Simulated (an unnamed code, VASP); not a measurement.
TlBr: VASP beside the unnamed code

```
Tl Br
1.0
     3.99491    0.00000    0.00000
     0.00000    3.99491    0.00000
     0.00000    0.00000    3.99491
Tl Br
1 1
Direct
  0.00000 0.00000 0.00000
  0.50000 0.50000 0.50000
```

Alike in both runs: task single point; functional PBE; k mesh 4 × 4 × 4; no spin polarisation.

|  | VASP | unnamed code |
| --- | --- | --- |
| version | VASP 6.6.1 | unnamed code |
| potentials or method | VASP PAW PBE potentials, release 64 (Tl_d, Br) | plane waves, PAW |
| plane-wave cutoff (eV) | 500 | 420 |
| occupations | gaussian, width 0.01 eV | fixed |
| valence electrons in the cell | 20 | 20 |

|  | VASP | unnamed code | unnamed code less VASP |
| --- | --- | --- | --- |
| gap on the k mesh at the Fermi level (eV) | 1.88 | 1.88 | -0.006 |
| pressure (GPa) | 1.0 | 1.1 | +0.03 |

Spin-orbit coupling is off throughout.

Time and hardware:

|  | VASP | unnamed code |
| --- | --- | --- |
| wall time | not given | 3.3 s |
| run on | 1 core | 4 threads |
| processor | AMD EPYC 7R13 (Zen 3) | not recorded |
| launch command | `mpirun -np 1 vasp_std > vasp.out` | `dft run input.yaml --threads 4 --pin off --max-ram 3686MiB --backend cpu --events-out ev --progress --plain --runs-dir out` |

Each time is that of a single run on a shared host, so it is rough. A time includes anything else that the run computed. The unnamed code was a development build.
